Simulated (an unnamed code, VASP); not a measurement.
## One calculation of AlP, two programs

The input INCAR:

```
SYSTEM = AlP
  PREC = Accurate
  ENCUT = 400
  EDIFF = 1E-6
  ISMEAR = 0
  SIGMA = 0.02
  LREAL = .FALSE.
  LASPH = .TRUE.
  NELM = 120
  ALGO = Normal
  ISIF = 2
  LWAVE = .FALSE.
  LCHARG = .FALSE.
  LDIPOL = .TRUE.
  IDIPOL = 3
  DIPOL = 0.5 0.5 0.500
  GGA = PE
  NBANDS = 11
  GGA_COMPAT = .FALSE.
  NELMDL = -8
```

Contents of KPOINTS:

```
regular mesh
0
G
  9 9 1
  0 0 0
```

The input POSCAR:

```
AlP
1.0
    3.7560000000      0.0000000000      0.0000000000
   -1.8780000000      3.2527914166      0.0000000000
    0.0000000000      0.0000000000     28.0000000000
Al P
1 1
Direct
    0.3333333333      0.6666666667      0.5000000000
    0.6666666667      0.3333333333      0.5000000000
```

Input for the unnamed code:

```yaml
crystal:
  lattice:
    - [3.756, 0.0, 0.0]
    - [-1.878, 3.2527914166, 0.0]
    - [0.0, 0.0, 28.0]
  atoms:
    - { symbol: Al, position: [0.3333333333, 0.6666666667, 0.5] }
    - { symbol: P, position: [0.6666666667, 0.3333333333, 0.5] }
  periodic: [true, true, false]
basis:
  ecutwfc: 420
kpoints:
  mp_grid: { grid: [9, 9, 1] }
hamiltonian:
  xc: pbe
  pseudopotentials: { kind: paw, paw: { folder: soft_1 } }
scf:
  occupations: { method: gaussian, width: 0.02 }
output:
  forces: true
  stress: true
  eigenvalues: true
```

Alike in both runs: task single point; functional PBE; k mesh 9 × 9 × 1; occupations gaussian, width 0.02 eV; no spin polarisation.

|  | VASP | unnamed code |
| --- | --- | --- |
| version | VASP 6.6.1 | unnamed code |
| potentials or method | VASP PAW PBE potentials, release 64 (Al, P), cutoff 400 eV | scalar-relativistic, plane waves, PAW |
| valence electrons in the cell | 8 | 8 |

```tsv
	VASP	unnamed code	unnamed code less VASP
gap on the k mesh at the Fermi level (eV)	2.75	2.74	-0.007
least direct gap on the mesh (eV)	2.83	2.83	0.000
```

How long it took:

- unnamed code: 4.7 s of wall time on 1 thread of an Arm Neoverse V2, started by `dft run input.yaml --threads 1 --pin off --max-ram 3072MiB --backend cpu --events-out ev --progress --plain --runs-dir out`.

Each time is that of a single run on a host shared with other jobs, which can slow it. A run may also have computed things that aren't shown. The unnamed code was a development build.
